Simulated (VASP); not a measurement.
# Al2O3 (P1) in VASP: electric field gradients with PBE

Aim: the electric field gradients of Al2O3 with PBE.

All numbers are computed with VASP 6.6.1; they aren't measurements. Logs are shortened: lines on timing, memory, paths and dates and some standing lists are left out, and cuts for length are marked.

**1. The cell of the first run**

The typed cell holds 25 atoms: a = 5.547 Å, b = 5.557 Å, c = 9.242 Å, α = 79.15°, β = 81.20°, γ = 60.16°.

**2. Electric field gradients, PBE**

Contents of INCAR:

```
PREC = Accurate
ENCUT = 520
EDIFF = 1E-8
ISMEAR = -1
SIGMA = 0.02
LREAL = Auto
LASPH = True
NELM = 100
ALGO = Normal
ISIF = 2
LWAVE = False
LCHARG = False
GGA = PE
LEFG = True
NBANDS = 78
```

Contents of KPOINTS:

```
regular mesh
0
Gamma
  5 5 3
```

Contents of POSCAR:

```
Al2O3
1.0
    5.5469954765      0.0000000000      0.0000000000
    2.7649812769      4.8205526241      0.0000000000
    1.4136868422      1.1937782997      9.0546812573
Al O
10 15
Direct
    0.6687212800      0.7463150500      0.1229048700
    0.0826428100      0.0117532800      0.0147231500
    0.0136150600      0.0382819400      0.3101604900
    0.9973478000      0.5199445100      0.3303247200
    0.1172590100      0.1272154200      0.6308585800
    0.0995121000      0.5721923900      0.8235491600
    0.7784834900      0.8233139400      0.5573463000
    0.4879825000      0.4798205600      0.4952718100
    0.5943829600      0.5686926300      0.8253001700
    0.5889256600      0.0883254600      0.8211430900
    0.3134426300      0.9003395100      0.1700106200
    0.1416510200      0.6728204800      0.4313012800
    0.8896602100      0.8543966600      0.1864839500
    0.8797460500      0.3936463500      0.2010898200
    0.1484984700      0.1738836400      0.4348952400
    0.9340386300      0.9282229100      0.6907443000
    0.9301736200      0.4734079000      0.6908998200
    0.6859772800      0.1495906700      0.4370718700
    0.6729745000      0.6636122500      0.4430130800
    0.7527949900      0.2145215200      0.9243561300
    0.4473526700      0.4400131300      0.6963682600
    0.4673747900      0.9336135700      0.6895241500
    0.7397935200      0.7277263000      0.9265507400
    0.2445322100      0.2189028000      0.9154060600
    0.2531167200      0.7094481600      0.9207023600
```

Potentials or basis: VASP PAW PBE potentials, release 64 (Al, O).

Launch:

```sh
$ cat potpaw_PBE.64/Al/POTCAR potpaw_PBE.64/O/POTCAR > POTCAR
$ mpirun -np 1 vasp_std > vasp.out
```

OUTCAR:

```text
PREC = Accurate
   ENCUT = 520
   EDIFF = 1E-8
   ISMEAR = -1
   LREAL = Auto
   LASPH = True
   NELM = 100
   ISIF = 2
   GGA = PE

 ion  position               nearest neighbor table
   1  0.669  0.746  0.123-  11 1.73  14 1.78  23 1.81  13 1.81   4 2.54  10 3.02   2 3.07   9 3.24
                             2 3.25   6 3.31
   2  0.083  0.012  0.015-  25 1.79  24 1.83  20 1.84  11 1.88  13 2.08   3 2.72   1 3.07   9 3.21
                             6 3.23   1 3.25  10 3.26  10 3.31   6 3.32   9 3.32
   3  0.014  0.038  0.310-  11 1.86  14 1.87  18 1.89  15 1.90  12 1.96  13 2.05   4 2.67   2 2.72
                             7 2.82   4 2.90   8 3.22   5 3.27   8 3.28
   4  0.997  0.520  0.330-  19 1.81  15 1.81  14 1.83  12 1.85  13 1.95   1 2.54   3 2.67   7 2.69
                             3 2.90   8 3.09   5 3.12   8 3.21
   5  0.117  0.127  0.631-  15 1.77  22 1.80  16 1.81  17 1.82   4 3.12   7 3.21  10 3.26   9 3.26
                             6 3.26  10 3.27   3 3.27   7 3.29   6 3.30   9 3.32   7 3.34   8 3.35
   6  0.100  0.572  0.824-  24 1.80  25 1.80  23 1.91  17 1.95  21 1.97  16 1.97  10 2.71   9 2.74
                             9 2.81  10 2.86   7 2.96   2 3.23   5 3.26   5 3.30   1 3.31   2 3.32
   7  0.778  0.823  0.557-  18 1.81  19 1.82  22 1.85  16 1.92  17 1.95  12 2.02   4 2.69   3 2.82
                            10 2.87   9 2.92   6 2.96   8 3.14   5 3.21   8 3.21   5 3.29   5 3.34
   8  0.488  0.480  0.495-  19 1.74  18 1.75  12 1.80  21 1.82   4 3.09   7 3.14   4 3.21   7 3.21
                             3 3.22   3 3.28  10 3.31   5 3.35   9 3.36
   9  0.594  0.569  0.825-  25 1.80  20 1.83  23 1.89  21 1.95  17 1.96  22 2.02  10 2.69   6 2.74
                             6 2.81  10 2.87   7 2.92   2 3.21   1 3.24   5 3.26   5 3.32   2 3.32
  10  0.589  0.088  0.821-  24 1.81  20 1.84  23 1.87  21 1.92  22 1.97  16 1.98   9 2.69   6 2.71
                             6 2.86   9 2.87   7 2.87   1 3.02   2 3.26   5 3.26   5 3.27   2 3.31
  11  0.313  0.900  0.170-   1 1.73   3 1.86   2 1.88
  12  0.142  0.673  0.431-   8 1.80   4 1.85   3 1.96   7 2.02
  13  0.890  0.854  0.186-   1 1.81   4 1.95   3 2.05   2 2.08
  14  0.880  0.394  0.201-   1 1.78   4 1.83   3 1.87
  15  0.148  0.174  0.435-   5 1.77   4 1.81   3 1.90
  16  0.934  0.928  0.691-   5 1.81   7 1.92   6 1.97  10 1.98
  17  0.930  0.473  0.691-   5 1.82   7 1.95   6 1.95   9 1.96
  18  0.686  0.150  0.437-   8 1.75   7 1.81   3 1.89
  19  0.673  0.664  0.443-   8 1.74   4 1.81   7 1.82
  20  0.753  0.215  0.924-   9 1.83   2 1.84  10 1.84
  21  0.447  0.440  0.696-   8 1.82  10 1.92   9 1.95   6 1.97
  22  0.467  0.934  0.690-   5 1.80   7 1.85  10 1.97   9 2.02
  23  0.740  0.728  0.927-   1 1.81  10 1.87   9 1.89   6 1.91
  24  0.245  0.219  0.915-   6 1.80  10 1.81   2 1.83
  25  0.253  0.709  0.921-   2 1.79   9 1.80   6 1.80

  LATTYP: Found a triclinic cell.
 ALAT       =    11.4831815122
 B/A-ratio  =     1.6973716198
 C/A-ratio  =     0.4830538880
 COS(alpha) =     0.0023271745
 COS(beta)  =     0.6061632233
 COS(gamma) =     0.7724695097

  Lattice vectors:

 A1 = (  -6.9606823187,  -1.1937782997,  -9.0546812573)
 A2 = (  -0.0453594848,  -7.2081092235, -18.1093625146)
 A3 = (  -5.5469954765,   0.0000000000,   0.0000000000)

Analysis of symmetry for initial positions (statically):
=====================================================================
 Subroutine PRICEL returns:
 Original cell was already a primitive cell.

 Routine SETGRP: Setting up the symmetry group for a
 triclinic supercell.

 Subroutine GETGRP returns: Found  1 space group operations
 (whereof  1 operations were pure point group operations)
 out of a pool of  2 trial point group operations.

The static configuration has the point symmetry C_1 .

Analysis of symmetry for dynamics (positions and initial velocities):
=====================================================================
 Subroutine PRICEL returns:
 Original cell was already a primitive cell.

 Routine SETGRP: Setting up the symmetry group for a
 triclinic supercell.

 Subroutine GETGRP returns: Found  1 space group operations
 (whereof  1 operations were pure point group operations)
 out of a pool of  2 trial point group operations.

The dynamic configuration has the point symmetry C_1 .

 Subroutine INISYM returns: Found  1 space group operations
 (whereof  1 operations are pure point group operations),
 and found     1 'primitive' translations

----------------------------------------------------------------------------------------

[... 156 lines left out ...]
   IMIX   =      4    mixing-type and parameters
     AMIX     =   0.40;   BMIX     =  1.00
     AMIX_MAG =   1.60;   BMIX_MAG =  1.00
  volume/ion in A,a.u.               =       9.68        65.36
  Fermi-wavevector in a.u.,A,eV,Ry     =   1.295565  2.448263 22.837236  1.678489
  Thomas-Fermi vector in A             =   2.427077
   LORBIT       =      0    0 simple, 1 ext, 2 COOP (PROOUT), +10 PAW based schemes
   GGA     = PE    functional components
   LHFCALC =     F    Hartree Fock is set to
   AEXX    =    0.0000 exact exchange contribution
   IVDW    =     0    specifies the selected vdW correction
   LEPSILON=     F    determine dielectric tensor
   LRPA    =     F    only Hartree local field effects (RPA)
 non-spin polarized calculation
  energy-cutoff  :      520.00
  volume of cell :      242.12
 maximum number of plane-waves:      6541
 NGX is ok and might be reduce to    42
   NGX = 21   NGY = 21   NGZ = 35

 number of electron     120.0000010 magnetization

 Free energy of the ion-electron system (eV)
  ---------------------------------------------------
  ext. energy  EPLUGINS =         0.00000000
  ---------------------------------------------------
  free energy    TOTEN  =      -184.91370968 eV

  energy without entropy =     -184.91370968  energy(sigma->0) =     -184.91370968

 E-fermi :   5.7030     XC(G=0): -10.7931

 val. band max:        5.2550738360   @ k =   0.0000   0.0000   0.0000
 cond. band min:       9.5867050188   @ k =   0.0000   0.0000   0.0000
 fundamental gap:      4.3316311828
 Fermi energy:         5.7030127248

 k-point     1 :       0.0000    0.0000    0.0000
  band No.  band energies     occupation
      1     -14.6340      2.00000
      2     -13.8053      2.00000
      3     -13.3589      2.00000
      4     -12.8947      2.00000
      5     -12.7507      2.00000
      6     -12.5808      2.00000
[... 1789 lines left out ...]
     71      14.8204      0.00000
     72      15.0661      0.00000

 [... further k-points ...]

 [bands above 72 left out]

------------------------ aborting loop because EDIFF is reached ----------------------------------------

  FORCE on cell =-STRESS in cart. coord.  units (eV):
  Direction    XX          YY          ZZ          XY          YZ          ZX
  --------------------------------------------------------------------------------------
  -------------------------------------------------------------------------------------
  Total       10.4126498     10.5465141     10.1816008      0.0909375     -0.0816499      0.1323802
  in kB       68.9039369     69.7897610     67.3750097      0.6017634     -0.5403042      0.8760036
  external PRESSURE =      68.6895692 kB  Pullay stress =       0.0000000 kB

 VOLUME and BASIS-vectors are now :
 -----------------------------------------------------------------------------
  energy-cutoff  :      520.00
  volume of cell :      242.12
      direct lattice vectors                 reciprocal lattice vectors
     5.546995477  0.000000000  0.000000000     0.180277775 -0.103404051 -0.014513466
     2.764981277  4.820552624  0.000000000     0.000000000  0.207445096 -0.027349770
     1.413686842  1.193778300  9.054681257     0.000000000  0.000000000  0.110440111

 POSITION                                       TOTAL-FORCE (eV/Angst)
 -----------------------------------------------------------------------------------
      5.94669      3.74437      1.11286        -0.041722      0.067026     -0.012373
      0.51173      0.07423      0.13331        -0.031695      0.061574      0.012292
      0.61984      0.55480      2.80840        -0.016920     -0.002586      0.025942
      7.43690      2.90075      2.99099         0.104401     -0.059693     -0.052503
      1.89402      1.36635      5.71222        -0.029806      0.038570      0.061930
      3.29834      3.74142      7.45698         0.003685      0.021933     -0.016454
[... 17 lines left out ...]
      3.25578      2.14802      8.28871        -0.015110      0.015281      0.150194
      4.66723      4.51905      8.33667         0.000812     -0.027396      0.152338
 -----------------------------------------------------------------------------------
    total drift:                               -0.010246      0.007219      0.007888

  FREE ENERGIE OF THE ION-ELECTRON SYSTEM (eV)
  ---------------------------------------------------
  free  energy   TOTEN  =      -184.9137096800 eV

  energy  without entropy=     -184.9137096800  energy(sigma->0) =     -184.91370968

 Electric field gradients (V/A^2)
---------------------------------------------------------------------
 ion       V_xx      V_yy      V_zz      V_xy      V_xz      V_yz
---------------------------------------------------------------------
   1     -16.763     5.975    10.788    20.594    -0.384    -3.173
   2      -6.395     3.276     3.119     1.381   -14.428     9.314
   3       7.099    -2.608    -4.492     5.096    13.765    -5.283
   4       9.268    -7.316    -1.952   -13.687   -19.920     6.521
   5      -0.101     2.577    -2.476     0.805    -0.113     1.677
   6       0.726   -12.238    11.512   -10.859   -11.746     5.754
[... 17 lines left out ...]
  24      13.344    13.698   -27.041    -3.361   -40.376   -21.059
  25      16.499     2.536   -19.034    -1.130     0.062    43.223
---------------------------------------------------------------------

 Electric field gradients after diagonalization (V/A^2)
 (convention: |V_zz| > |V_xx| > |V_yy|)
----------------------------------------------------------------------
 ion       V_xx      V_yy      V_zz     asymmetry (V_yy - V_xx)/ V_zz
----------------------------------------------------------------------
   1      19.158     9.802   -28.959       0.323
   2      17.155     1.756   -18.910       0.814
   3      16.341     0.873   -17.214       0.899
   4     -18.572   -11.681    30.253       0.228
   5      -3.023    -0.223     3.246       0.862
   6     -18.430    -4.039    22.469       0.640
[... 17 lines left out ...]
  24      41.185    16.303   -57.488       0.433
  25      36.335    16.470   -52.805       0.376
----------------------------------------------------------------------

           NMR quadrupolar parameters

 Cq : quadrupolar parameter    Cq=e*Q*V_zz/h
 eta: asymmetry parameters     (V_yy - V_xx)/ V_zz
 Q  : nuclear electric quadrupole moment in mb (millibarn)
----------------------------------------------------------------------
 ion       Cq(MHz)       eta       Q (mb)
----------------------------------------------------------------------
   1      -0.070       0.323       1.000
   2      -0.046       0.814       1.000
   3      -0.042       0.899       1.000
   4       0.073       0.228       1.000
   5       0.008       0.862       1.000
   6       0.054       0.640       1.000
[... 17 lines left out ...]
  24      -0.139       0.433       1.000
  25      -0.128       0.376       1.000
----------------------------------------------------------------------
```

Run time: 14 min. Hardware: 1 thread of Intel Xeon Platinum 8559C (Emerald Rapids), shared host; peak memory 0.59 GiB.

Results:

```yaml
Free_energy: -184.9137 eV
Pressure: 6.9 GPa
Largest_force: 0.252 eV/Å
Band_gap_on_the_k_mesh: 4.33 eV
Largest_electric_field_gradient_by_atom: Al -29.0, -18.9, -17.2, +30.3, +3.2, +22.5, +18.1, +19.2, -15.2, -10.9; O -60.1, +26.1, -52.5, -51.5, -60.8, +32.5, +35.7, -56.8, -50.3, -56.2, +34.3, +32.1, +27.5, -57.5, -52.8 V/Å²
```

Forces on the atoms (eV/Å):
```
Al  -0.042  0.067 -0.012
Al  -0.032  0.062  0.012
Al  -0.017 -0.003  0.026
Al   0.104 -0.060 -0.053
Al  -0.030  0.039  0.062
Al   0.004  0.022 -0.016
Al   0.030  0.006  0.017
Al   0.002 -0.040  0.034
Al   0.007 -0.002 -0.036
Al   0.007  0.005 -0.019
O    0.013 -0.004  0.084
O    0.075 -0.002 -0.002
O    0.034  0.102 -0.037
O   -0.101 -0.146 -0.178
O    0.186 -0.141 -0.065
O    0.039 -0.016 -0.026
O    0.016 -0.012 -0.045
O   -0.130 -0.013 -0.150
O   -0.110  0.165 -0.089
O    0.005  0.008  0.181
O   -0.018  0.025 -0.092
O   -0.042  0.001 -0.005
O    0.014 -0.052  0.106
O   -0.015  0.015  0.150
O    0.001 -0.027  0.152
```

Electric field gradients, principal values (V/Å²):
```csv
atom,least,middle,greatest (by size)
1 Al,9.802,19.158,-28.959
2 Al,1.756,17.155,-18.910
3 Al,0.873,16.341,-17.214
4 Al,-11.681,-18.572,30.253
5 Al,-0.223,-3.023,3.246
6 Al,-4.039,-18.430,22.469
7 Al,-5.165,-12.972,18.137
8 Al,-6.590,-12.567,19.157
9 Al,0.684,14.537,-15.222
10 Al,1.568,9.362,-10.930
11 O,8.779,51.277,-60.056
12 O,-4.931,-21.193,26.124
13 O,15.932,36.578,-52.511
14 O,13.461,38.045,-51.506
15 O,13.038,47.750,-60.788
16 O,-11.323,-21.224,32.546
17 O,-11.300,-24.433,35.733
18 O,9.069,47.685,-56.754
19 O,5.419,44.866,-50.285
20 O,9.437,46.761,-56.198
21 O,-16.075,-18.252,34.327
22 O,-9.757,-22.325,32.082
23 O,-10.708,-16.759,27.467
24 O,16.303,41.185,-57.488
25 O,16.470,36.335,-52.805
```

Caveat: the cell stands under pressure; without QUAD_EFG the Cq values of the log hold for a quadrupole moment of 1 mb, not for the nuclei; an odd mesh through Γ misses points on the zone boundary, where band edges can lie.
